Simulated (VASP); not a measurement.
# Pt (P6_3/mmc) in VASP: notebook

The runs below take Pt through single point, with PBE.

All numbers are computed with VASP 6.6.1; they aren't measurements. Logs are shortened: lines on timing, memory, paths and dates and some standing lists are left out, and cuts for length are marked.

### 1 The cell of the first run

It takes space group P6_3/mmc (No. 194, hexagonal). The conventional cell has a = 2.676 Å, b = 2.676 Å, c = 4.575 Å, α = 90.00°, β = 90.00°, γ = 120.00°. Within 3.5 Å of Pt (site symmetry -6m2) lie 12 Pt at 2.68 to 2.76 Å.

This isn't the form of Pt at room conditions, which is fcc.

### 2 Single point, PBE (14.18 Å³/atom)

INCAR

```
SYSTEM = Pt
ALGO = Normal
EDIFF = 1E-7
ENCUT = 520
GGA = PE
ISIF = 2
ISMEAR = -1
LASPH = .TRUE.
LCHARG = .FALSE.
LREAL = .FALSE.
LWAVE = .FALSE.
NBANDS = 17
NELM = 100
PREC = Accurate
SIGMA = 0.05
```

KPOINTS

```
k-points
0
G
  15 15 8
  0 0 0
```

POSCAR

```
Pt
1.0
    2.6758931777      0.0000000000      0.0000000000
   -1.3379465889      2.3173914697      0.0000000000
    0.0000000000      0.0000000000      4.5748691432
Pt
2
Direct
    0.3333333333      0.6666666667      0.2500000000
    0.6666666667      0.3333333333      0.7500000000
```

Potentials or basis: VASP PAW PBE potentials, release 64 (Pt).

Run with:

```bash
> cat potpaw_PBE.64/Pt/POTCAR > POTCAR
> mpirun -np 1 vasp_std > vasp.out
```

OUTCAR:

```text
SYSTEM = Pt
   EDIFF = 1E-7
   ENCUT = 520
   GGA = PE
   ISIF = 2
   ISMEAR = -1
   LASPH = .TRUE.
   LREAL = .FALSE.
   NELM = 100
   PREC = Accurate

 ion  position               nearest neighbor table
   1  0.333  0.667  0.250-   2 2.76   2 2.76   2 2.76   2 2.76   2 2.76   2 2.76
   2  0.667  0.333  0.750-   1 2.76   1 2.76   1 2.76   1 2.76   1 2.76   1 2.76

  LATTYP: Found a hexagonal cell.
 ALAT       =     2.6758931777
 C/A-ratio  =     1.7096606028

  Lattice vectors:

 A1 = (   2.6758931777,   0.0000000000,   0.0000000000)
 A2 = (  -1.3379465889,   2.3173914697,   0.0000000000)
 A3 = (   0.0000000000,   0.0000000000,   4.5748691432)

Analysis of symmetry for initial positions (statically):
=====================================================================
 Subroutine PRICEL returns:
 Original cell was already a primitive cell.

 Routine SETGRP: Setting up the symmetry group for a
 hexagonal supercell.

 Subroutine GETGRP returns: Found 24 space group operations
 (whereof 12 operations were pure point group operations)
 out of a pool of 24 trial point group operations.

The static configuration has the point symmetry D_3d.
 The point group associated with its full space group is D_6h.

Analysis of symmetry for dynamics (positions and initial velocities):
=====================================================================
 Subroutine PRICEL returns:
 Original cell was already a primitive cell.

 Routine SETGRP: Setting up the symmetry group for a
 hexagonal supercell.

 Subroutine GETGRP returns: Found 24 space group operations
 (whereof 12 operations were pure point group operations)
 out of a pool of 24 trial point group operations.

The dynamic configuration has the point symmetry D_3d.
 The point group associated with its full space group is D_6h.

 Subroutine INISYM returns: Found 24 space group operations
 (whereof 12 operations are pure point group operations),
 and found     1 'primitive' translations

----------------------------------------------------------------------------------------

                                     Primitive cell

  volume of cell :      28.3692

  direct lattice vectors                    reciprocal lattice vectors
     2.675893178  0.000000000  0.000000000     0.373706996  0.215759835  0.000000000
    -1.337946589  2.317391470  0.000000000     0.000000000  0.431519669  0.000000000
     0.000000000  0.000000000  4.574869143     0.000000000  0.000000000  0.218585487

  length of vectors
[... 77 lines left out ...]
   LNONCOLLINEAR =      F non collinear calculations
   LSORBIT =      F    spin-orbit coupling
   LASPH  =      T    aspherical Exc in radial PAW
   ENCUT  =  520.0 eV  38.22 Ry    6.18 a.u.   4.98  4.98  8.51*2*pi/ulx,y,z
   NELM   =    100;   NELMIN=  2; NELMDL= -5     # of ELM steps
   EDIFF  = 0.1E-06   stopping-criterion for ELM
   LREAL  =      F    real-space projection
   EDIFFG = 0.1E-05   stopping-criterion for IOM
   NSW    =      0    number of steps for IOM
   IBRION =     -1    ionic relax: 0-MD 1-quasi-New 2-CG
   NFREE  =      0    steps in history (QN), initial steepest desc. (CG)
   ISIF   =      2    stress and relaxation
   ISYM   =      2    0-nonsym 1-usesym 2-fastsym
   POTIM  = 0.5000    time-step for ionic-motion
   TEBEG  =    0.0;   TEEND  =   0.0 temperature during run
   PSTRESS=    0.0 pullay stress
   NELECT =      20.0000    total number of electrons
   NUPDOWN=      -1.0000    fix difference up-down
   EMIN   =  10.00;   EMAX   =-10.00  energy-range for DOS
   EFERMI =   0.00;   METHOD = LEGACY
   ISMEAR =    -1;   SIGMA  =   0.05  broadening in eV -4-tet -1-fermi 0-gaus
   EFERMI_NEDOS =   21; number of points for ismear=-14 and -15
   IALGO  =     38    algorithm
   IMIX   =      4    mixing-type and parameters
     AMIX     =   0.40;   BMIX     =  1.00
     AMIX_MAG =   1.60;   BMIX_MAG =  1.00
  volume/ion in A,a.u.               =      14.18        95.72
  Fermi-wavevector in a.u.,A,eV,Ry     =   1.457032  2.753392 28.884399  2.122943
  Thomas-Fermi vector in A             =   2.573881
   LORBIT       =      0    0 simple, 1 ext, 2 COOP (PROOUT), +10 PAW based schemes
   GGA     = PE    functional components
   LHFCALC =     F    Hartree Fock is set to
   AEXX    =    0.0000 exact exchange contribution
   IVDW    =     0    specifies the selected vdW correction
   LEPSILON=     F    determine dielectric tensor
   LRPA    =     F    only Hartree local field effects (RPA)
 non-spin polarized calculation
  energy-cutoff  :      520.00
  volume of cell :       28.37
 maximum number of plane-waves:       786
 NGX is ok and might be reduce to    20

 number of electron      20.0000001 magnetization

 Free energy of the ion-electron system (eV)
  ---------------------------------------------------
  ext. energy  EPLUGINS =         0.00000000
  ---------------------------------------------------
  free energy    TOTEN  =       -11.80677268 eV

  energy without entropy =      -11.77750041  energy(sigma->0) =      -11.79213655

 E-fermi :  12.4632     XC(G=0): -13.8575

 val. band max:       12.4516685237   @ k =   0.2667   0.0667   0.5000
 cond. band min:      12.4672034510   @ k =   0.2000   0.2000   0.5000
 fundamental gap:      0.0155349273
 Fermi energy:        12.4632407728

 k-point     1 :       0.0000    0.0000    0.0000
  band No.  band energies     occupation
      1       1.5574      2.00000
      2       4.3398      2.00000
      3       7.9079      2.00000
      4       8.4041      2.00000
      5       8.4041      2.00000
      6       8.8735      2.00000
[... 457 lines left out ...]
      4       8.1522      2.00000
      5       8.1754      2.00000
      6       8.3823      2.00000
[... 9 lines left out ...]
     16      25.0475      0.00000
     17      27.2751      0.00000

 [... further k-points ...]
[... 5 lines left out ...]
  --------------------------------------------------------------------------------------
  -------------------------------------------------------------------------------------
  Total        5.8865627      5.8865627      5.8796303     -0.0000000     -0.0000000     -0.0000000
  in kB      332.4493628    332.4493628    332.0578465     -0.0000000     -0.0000000     -0.0000000
  external PRESSURE =     332.3188574 kB  Pullay stress =       0.0000000 kB

 VOLUME and BASIS-vectors are now :
 -----------------------------------------------------------------------------
  energy-cutoff  :      520.00
  volume of cell :       28.37
      direct lattice vectors                 reciprocal lattice vectors
     2.675893178  0.000000000  0.000000000     0.373706996  0.215759835  0.000000000
    -1.337946589  2.317391470  0.000000000     0.000000000  0.431519669  0.000000000
     0.000000000  0.000000000  4.574869143     0.000000000  0.000000000  0.218585487

 POSITION                                       TOTAL-FORCE (eV/Angst)
 -----------------------------------------------------------------------------------
     -0.00000      1.54493      1.14372         0.000000      0.000000      0.000000
      1.33795      0.77246      3.43115        -0.000000      0.000000      0.000000
 -----------------------------------------------------------------------------------
    total drift:                               -0.000000      0.000000     -0.000000

  FREE ENERGIE OF THE ION-ELECTRON SYSTEM (eV)
  ---------------------------------------------------
  free  energy   TOTEN  =       -11.8067726773 eV

  energy  without entropy=      -11.7775004134  energy(sigma->0) =      -11.79213655
```

stdout:

```text
POSCAR found type information on POSCAR Pt
 POSCAR found :  1 types and       2 ions
 scaLAPACK will be used
 LDA part: xc-table for (Slater+PW92), standard interpolation
 POSCAR, INCAR and KPOINTS ok, starting setup
 FFT: planning ... GRIDC
 FFT: planning ... GRID_SOFT
 FFT: planning ... GRID
 WAVECAR not read
 entering main loop
```

Wall time 53 s (1 thread of Intel Xeon 6975P-C (Granite Rapids), shared host); peak memory 0.18 GiB.

What came out:

* Free energy: -11.8068 eV
* Pressure: 33.2 GPa
* Band gap on the k mesh: zero (bands 10 and 11 overlap by 1.45 eV)

Caveat: the cell stands under pressure; spin-orbit coupling is left out, which moves the levels of the heavy elements.

### 3 Single point, PBE

This run uses another cell than the first one, of 15.76 Å³/atom.

INCAR

```
PREC     = Accurate       # precision mode
ENCUT    = 520            # plane-wave cutoff, eV
EDIFF    = 1E-6           # SCF threshold, eV
ISMEAR   = -1             # smearing method
SIGMA    = 0.05           # smearing width, eV
LREAL    = F              # projectors in reciprocal space
LASPH    = T              # aspherical terms in the spheres
NELM     = 100            # most SCF steps
ALGO     = Normal         # electronic algorithm
ISIF     = 2              # what is computed and relaxed
LWAVE    = F              # write WAVECAR
LCHARG   = T              # write CHGCAR
GGA      = PE             # functional
LELF     = T              # ELF
LVHAR    = T            
NBANDS   = 17             # bands
```

KPOINTS

```
regular mesh
0
Gamma
  15 15 8
```

POSCAR

```
Pt
1.0
    2.7597904092      0.0000000000      0.0000000000
   -1.3798952046      2.3900486035      0.0000000000
    0.0000000000      0.0000000000      4.7788292069
Pt
2
Direct
    0.3333333333      0.6666666667      0.2500000000
    0.6666666667      0.3333333333      0.7500000000
```

Potentials or basis: VASP PAW PBE potentials, release 64 (Pt).

Run with:

```bash
> cat potpaw_PBE.64/Pt/POTCAR > POTCAR
> mpirun -np 1 vasp_std > vasp.out
```

It took 54 s on 1 thread of Intel Xeon 6975P-C (Granite Rapids), shared host; peak memory 0.19 GiB.

It converged, with:

| Property | Result |
| --- | --- |
| Free energy | -12.0963 eV |
| Pressure | -0.5 GPa |
| Band gap on the k mesh | zero (bands 10 and 11 overlap by 1.22 eV) |

Stress tensor (GPa, compression positive):
```
-0.44  0.00  0.00
 0.00 -0.44  0.00
 0.00  0.00 -0.60
```

Levels at points of the mesh, in eV from the Fermi level:
```
           k point  band 7  band 8  band 9  band 10  band 11  band 12  band 13  band 14
(0.00, 0.00, 0.00)   -3.05   -1.81   -1.81    -0.70    -0.22    -0.22     4.73    15.11
(0.00, 0.00, 0.50)   -3.42   -3.42   -0.79    -0.79    -0.79    -0.79    11.99    11.99
```

Caveat: spin-orbit coupling is left out, which moves the levels of the heavy elements.
